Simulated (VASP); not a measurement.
# As (R-3m) in VASP: notebook

As is run at these levels: PBEsol; tasks: single point.

All numbers are computed with VASP 6.6.1; they aren't measurements. Logs are shortened: lines on timing, memory, paths and dates and some standing lists are left out, and cuts for length are marked.

## (1) The cell of the first run

The structure is trigonal, space group R-3m (No. 166). Conventional cell: a = 3.816 Å, b = 3.816 Å, c = 10.771 Å, α = 90.00°, β = 90.00°, γ = 120.00°. As (site symmetry 3m) has 6 As at 2.56 to 3.17 Å within 3.4 Å.

## (2) Single point, PBEsol (strain +0.015 along x and y, +0.030 along z)

Input file INCAR:

```
ALGO = Normal
EDIFF = 1E-6
ENCUT = 510
GGA = PS
GGA_COMPAT = False
ISIF = 2
ISMEAR = 0
LASPH = True
LCHARG = False
LREAL = False
LWAVE = False
NBANDS = 22
NELM = 120
PREC = Accurate
SIGMA = 0.15
```

Input file KPOINTS:

```
k-points
0
Gamma
  18 18 18
```

Input file POSCAR:

```
As
1.0
    1.9079456994      1.1015529631      3.5903431000
   -1.9079456994      1.1015529631      3.5903431000
    0.0000000000     -2.2031059263      3.5903431000
As
2
Direct
    0.2275400000      0.2275400000      0.2275400000
    0.7724600000      0.7724600000      0.7724600000
```

Potentials or basis: VASP PAW PBE potentials, release 64 (As_d).

Launch:

```
$ cat potpaw_PBE.64/As_d/POTCAR > POTCAR
$ mpirun -np 1 vasp_std > vasp.out
```

OUTCAR:

```text
EDIFF = 1E-6
   ENCUT = 510
   GGA = PS
   ISIF = 2
   ISMEAR = 0
   LASPH = True
   LREAL = False
   NELM = 120
   PREC = Accurate

 ion  position               nearest neighbor table
   1  0.228  0.228  0.228-   2 2.56   2 2.56   2 2.56
   2  0.772  0.772  0.772-   1 2.56   1 2.56   1 2.56

  LATTYP: Found a trigonal (rhomboedric) cell.
 ALAT       =     4.2123911616
 COS(alpha) =     0.5896970582

  Lattice vectors:

 A1 = (   1.9079456994,   1.1015529631,   3.5903431000)
 A2 = (  -1.9079456994,   1.1015529631,   3.5903431000)
 A3 = (   0.0000000000,  -2.2031059263,   3.5903431000)

Analysis of symmetry for initial positions (statically):
=====================================================================
 Subroutine PRICEL returns:
 Original cell was already a primitive cell.

 Routine SETGRP: Setting up the symmetry group for a
 trigonal (rhombohedral) supercell.

 Subroutine GETGRP returns: Found 12 space group operations
 (whereof 12 operations were pure point group operations)
 out of a pool of 12 trial point group operations.

The static configuration has the point symmetry D_3d.

Analysis of symmetry for dynamics (positions and initial velocities):
=====================================================================
 Subroutine PRICEL returns:
 Original cell was already a primitive cell.

 Routine SETGRP: Setting up the symmetry group for a
 trigonal (rhombohedral) supercell.

 Subroutine GETGRP returns: Found 12 space group operations
 (whereof 12 operations were pure point group operations)
 out of a pool of 12 trial point group operations.

The dynamic configuration has the point symmetry D_3d.

 Subroutine INISYM returns: Found 12 space group operations
 (whereof 12 operations are pure point group operations),
 and found     1 'primitive' translations

----------------------------------------------------------------------------------------

                                     Primitive cell

  volume of cell :      45.2750

  direct lattice vectors                    reciprocal lattice vectors
     1.907945699  1.101552963  3.590343100     0.262061965  0.151301546  0.092841638
    -1.907945699  1.101552963  3.590343100    -0.262061965  0.151301546  0.092841638
     0.000000000 -2.203105926  3.590343100     0.000000000 -0.302603093  0.092841638

  length of vectors
     4.212391162  4.212391162  4.212391162     0.316525199  0.316525199  0.316525199

  position of ions in fractional coordinates (direct lattice)
     0.227540000  0.227540000  0.227540000
     0.772460000  0.772460000  0.772460000

  ion indices of the primitive-cell ions
   primitive index   ion index
                 1           1
                 2           2

----------------------------------------------------------------------------------------

 KPOINTS: k-points

Automatic generation of k-mesh.
 Grid dimensions read from file:
 generate k-points for:   18   18   18

 Generating k-lattice:

  Cartesian coordinates                     Fractional coordinates (reciprocal lattice)
     0.014558998  0.008405641  0.005157869     0.055555556 -0.000000000 -0.000000000
    -0.014558998  0.008405641  0.005157869    -0.000000000  0.055555556 -0.000000000
     0.000000000 -0.016811283  0.005157869    -0.000000000 -0.000000000  0.055555556

  Length of vectors
     0.017584733  0.017584733  0.017584733

  Shift w.r.t. Gamma in fractional coordinates (k-lattice)
     0.000000000  0.000000000  0.000000000

 Subroutine IBZKPT returns following result:
 ===========================================

 Found    580 irreducible k-points:

 Following reciprocal coordinates:
            Coordinates               Weight
  0.000000  0.000000  0.000000      1.000000
  0.055556 -0.000000  0.000000      6.000000
  0.111111 -0.000000  0.000000      6.000000
  0.166667  0.000000 -0.000000      6.000000
  0.222222  0.000000 -0.000000      6.000000
  0.277778  0.000000  0.000000      6.000000
[... 16 lines left out ...]
 -0.277778  0.055556 -0.000000     12.000000
 -0.222222  0.055556  0.000000     12.000000
 [... further k-points ...]
   k-points           NKPTS =    580   k-points in BZ     NKDIM =    580   number of bands    NBANDS=     22
   number of dos      NEDOS =    301   number of ions     NIONS =      2
   total plane-waves  NPLWV =  32768
   dimension x,y,z NGX =    32 NGY =   32 NGZ =   32
   dimension x,y,z NGXF=    64 NGYF=   64 NGZF=   64
   ions per type =               2
   NGX,Y,Z   is equivalent  to a cutoff of  12.63, 12.63, 12.63 a.u.
   NGXF,Y,Z  is equivalent  to a cutoff of  25.26, 25.26, 25.26 a.u.
 SYSTEM =  unknown system
   PREC   = accura    normal or accurate (medium, high low for compatibility)
   ISTART =      0    job   : 0-new  1-cont  2-samecut
   ICHARG =      2    charge: 1-file 2-atom 10-const
   ISPIN  =      1    spin polarized calculation?
   LNONCOLLINEAR =      F non collinear calculations
   LSORBIT =      F    spin-orbit coupling
   LASPH  =      T    aspherical Exc in radial PAW
   ENCUT  =  510.0 eV  37.48 Ry    6.12 a.u.   7.76  7.76  7.76*2*pi/ulx,y,z
   NELM   =    120;   NELMIN=  2; NELMDL= -5     # of ELM steps
   EDIFF  = 0.1E-05   stopping-criterion for ELM
   LREAL  =      F    real-space projection
   EDIFFG = 0.1E-04   stopping-criterion for IOM
   NSW    =      0    number of steps for IOM
   IBRION =     -1    ionic relax: 0-MD 1-quasi-New 2-CG
   NFREE  =      0    steps in history (QN), initial steepest desc. (CG)
   ISIF   =      2    stress and relaxation
   ISYM   =      2    0-nonsym 1-usesym 2-fastsym
   POTIM  = 0.5000    time-step for ionic-motion
   TEBEG  =    0.0;   TEEND  =   0.0 temperature during run
   PSTRESS=    0.0 pullay stress
   NELECT =      30.0000    total number of electrons
   NUPDOWN=      -1.0000    fix difference up-down
   EMIN   =  10.00;   EMAX   =-10.00  energy-range for DOS
   EFERMI =   0.00;   METHOD = LEGACY
   ISMEAR =     0;   SIGMA  =   0.15  broadening in eV -4-tet -1-fermi 0-gaus
   EFERMI_NEDOS =   21; number of points for ismear=-14 and -15
   IALGO  =     38    algorithm
   IMIX   =      4    mixing-type and parameters
     AMIX     =   0.40;   BMIX     =  1.00
     AMIX_MAG =   1.60;   BMIX_MAG =  1.00
  volume/ion in A,a.u.               =      22.64       152.77
  Fermi-wavevector in a.u.,A,eV,Ry     =   1.427236  2.697084 27.715093  2.037002
  Thomas-Fermi vector in A             =   2.547427
   LORBIT       =      0    0 simple, 1 ext, 2 COOP (PROOUT), +10 PAW based schemes
   GGA     = PS    functional components
   LHFCALC =     F    Hartree Fock is set to
   AEXX    =    0.0000 exact exchange contribution
   IVDW    =     0    specifies the selected vdW correction
   LEPSILON=     F    determine dielectric tensor
   LRPA    =     F    only Hartree local field effects (RPA)
 non-spin polarized calculation
 Gauss-broadening in eV      SIGMA  =   0.15
  energy-cutoff  :      510.00
  volume of cell :       45.28
 maximum number of plane-waves:      1201
   NGX = 15   NGY = 15   NGZ = 15

 number of electron      29.9999991 magnetization

 Free energy of the ion-electron system (eV)
  ---------------------------------------------------
  ext. energy  EPLUGINS =         0.00000000
  ---------------------------------------------------
  free energy    TOTEN  =       -10.20757442 eV

  energy without entropy =      -10.20465865  energy(sigma->0) =      -10.20611654

 E-fermi :   3.2655     XC(G=0): -10.6056

 val. band max:        3.2639695558   @ k =   0.4444   0.3333   0.2778
 cond. band min:       3.2677654287   @ k =   0.5000   0.0556  -0.0000
 fundamental gap:      0.0037958729
 Fermi energy:         3.2655236804

 k-point     1 :       0.0000    0.0000    0.0000
  band No.  band energies     occupation
      1     -32.9391      2.00000
      2     -32.9391      2.00000
      3     -32.9011      2.00000
      4     -32.9011      2.00000
      5     -32.8744      2.00000
      6     -32.8441      2.00000
[... 14 lines left out ...]
     21      10.3174      0.00000
     22      11.8141      0.00000

 k-point     2 :       0.0556   -0.0000    0.0000
  band No.  band energies     occupation
      1     -32.9388      2.00000
      2     -32.9383      2.00000
      3     -32.9008      2.00000
      4     -32.9005      2.00000
      5     -32.8742      2.00000
      6     -32.8445      2.00000
[... 14 lines left out ...]
     21      10.0673      0.00000
     22      12.0481      0.00000

 k-point     3 :       0.1111   -0.0000    0.0000
  band No.  band energies     occupation
      1     -32.9379      2.00000
      2     -32.9360      2.00000
      3     -32.9000      2.00000
      4     -32.8989      2.00000
      5     -32.8736      2.00000
      6     -32.8455      2.00000
[... 14 lines left out ...]
     21      10.0171      0.00000
     22      12.6677      0.00000

 k-point     4 :       0.1667    0.0000   -0.0000
  band No.  band energies     occupation
      1     -32.9365      2.00000
      2     -32.9322      2.00000
      3     -32.8988      2.00000
      4     -32.8963      2.00000
      5     -32.8727      2.00000
      6     -32.8473      2.00000
[... 14 lines left out ...]
     21      10.2322      0.00000
     22      13.5347      0.00000

 k-point     5 :       0.2222    0.0000   -0.0000
  band No.  band energies     occupation
      1     -32.9348      2.00000
      2     -32.9272      2.00000
      3     -32.8972      2.00000
      4     -32.8929      2.00000
      5     -32.8714      2.00000
      6     -32.8497      2.00000
[... 14 lines left out ...]
     21      10.7004      0.00000
     22      14.4685      0.00000

 k-point     6 :       0.2778    0.0000    0.0000
  band No.  band energies     occupation
      1     -32.9328      2.00000
      2     -32.9212      2.00000
      3     -32.8954      2.00000
      4     -32.8888      2.00000
      5     -32.8699      2.00000
      6     -32.8526      2.00000
[... 14 lines left out ...]
     21      11.3889      0.00000
     22      15.1522      0.00000

 k-point     7 :       0.3333    0.0000   -0.0000
  band No.  band energies     occupation
      1     -32.9308      2.00000
      2     -32.9148      2.00000
      3     -32.8932      2.00000
      4     -32.8842      2.00000
      5     -32.8682      2.00000
      6     -32.8560      2.00000
[... 324 lines left out ...]
      6     -32.8658      2.00000
[... 14 lines left out ...]
     21      13.6717      0.00000
     22      14.7678      0.00000

 k-point    21 :      -0.3889    0.0556    0.0000
  band No.  band energies     occupation
      1     -32.9295      2.00000
      2     -32.9054      2.00000
      3     -32.8889      2.00000
      4     -32.8776      2.00000
      5     -32.8660      2.00000
      6     -32.8626      2.00000
[... 14 lines left out ...]
     21      14.1233      0.00000
     22      14.4073      0.00000

 k-point    22 :      -0.3333    0.0556    0.0000
  band No.  band energies     occupation
      1     -32.9311      2.00000
      2     -32.9105      2.00000
      3     -32.8920      2.00000
      4     -32.8821      2.00000
      5     -32.8670      2.00000
      6     -32.8589      2.00000
[... 14 lines left out ...]
     21      13.2524      0.00000
     22      14.9848      0.00000

 k-point    23 :      -0.2778    0.0556   -0.0000
  band No.  band energies     occupation
      1     -32.9330      2.00000
      2     -32.9168      2.00000
      3     -32.8944      2.00000
      4     -32.8866      2.00000
      5     -32.8687      2.00000
      6     -32.8552      2.00000
[... 14 lines left out ...]
     21      12.2425      0.00000
     22      15.0065      0.00000

 k-point    24 :      -0.2222    0.0556    0.0000
  band No.  band energies     occupation
      1     -32.9349      2.00000
      2     -32.9230      2.00000
      3     -32.8964      2.00000
      4     -32.8908      2.00000
      5     -32.8704      2.00000
      6     -32.8519      2.00000
[... 14 lines left out ...]
     21      11.3816      0.00000
     22      14.1945      0.00000

 [... further k-points ...]

------------------------ aborting loop because EDIFF is reached ----------------------------------------

  FORCE on cell =-STRESS in cart. coord.  units (eV):
  Direction    XX          YY          ZZ          XY          YZ          ZX
  --------------------------------------------------------------------------------------
  -------------------------------------------------------------------------------------
  Total       -0.9720250     -0.9720250     -1.0475073     -0.0000000      0.0000000      0.0000000
  in kB      -34.3977007    -34.3977007    -37.0688425     -0.0000000      0.0000000      0.0000000
  external PRESSURE =     -35.2880813 kB  Pullay stress =       0.0000000 kB

 VOLUME and BASIS-vectors are now :
 -----------------------------------------------------------------------------
  energy-cutoff  :      510.00
  volume of cell :       45.28
      direct lattice vectors                 reciprocal lattice vectors
     1.907945699  1.101552963  3.590343100     0.262061965  0.151301546  0.092841638
    -1.907945699  1.101552963  3.590343100    -0.262061965  0.151301546  0.092841638
     0.000000000 -2.203105926  3.590343100     0.000000000 -0.302603093  0.092841638

 POSITION                                       TOTAL-FORCE (eV/Angst)
 -----------------------------------------------------------------------------------
      0.00000     -0.00000      2.45084         0.000000      0.000000     -0.249111
      0.00000     -0.00000      8.32019         0.000000     -0.000000      0.249111
 -----------------------------------------------------------------------------------
    total drift:                               -0.000000      0.000000     -0.000000

  FREE ENERGIE OF THE ION-ELECTRON SYSTEM (eV)
  ---------------------------------------------------
  free  energy   TOTEN  =       -10.2075744233 eV

  energy  without entropy=      -10.2046586500  energy(sigma->0) =      -10.20611654
```

Run time: 2.5 min. Hardware: 1 thread of Intel Xeon Platinum 8559C (Emerald Rapids), shared host; peak memory 0.51 GiB.

What came out:

```yaml
Free_energy: -10.2076 eV
Pressure: -3.5 GPa
Largest_force: 0.249 eV/Å
Band_gap_on_the_k_mesh: zero (bands 15 and 16 overlap by 0.53 eV)
```

Forces on the atoms (eV/Å):
```
As   0.000  0.000 -0.249
As   0.000  0.000  0.249
```

Levels at points of the mesh, in eV from the Fermi level:
| k point | band 12 | band 13 | band 14 | band 15 | band 16 | band 17 | band 18 | band 19 |
| --- | --- | --- | --- | --- | --- | --- | --- | --- |
| (0.00, 0.00, 0.00) | -6.17 | -2.53 | -1.89 | -1.89 | 1.68 | 2.78 | 2.78 | 6.81 |
| (0.50, 0.00, 0.00) | -10.91 | -2.74 | -2.64 | -0.50 | -0.39 | 0.20 | 1.24 | 8.67 |
| (0.50, 0.50, 0.00) | -9.61 | -5.83 | -4.10 | -3.89 | 1.57 | 5.05 | 6.43 | 6.71 |
| (0.50, 0.50, 0.50) | -9.94 | -1.61 | -1.61 | -0.70 | 0.74 | 0.74 | 1.57 | 7.80 |

Caveat: the cell differs from its parent crystal (strain +0.015 along x and y, +0.030 along z); the cell stands under tension; the PAW data sets were made with another functional, which shifts forces and pressure a little.

(Part 1 of 2 ends here.)

The gap in the log of VASP goes by the Fermi energy; the results here count the filled bands.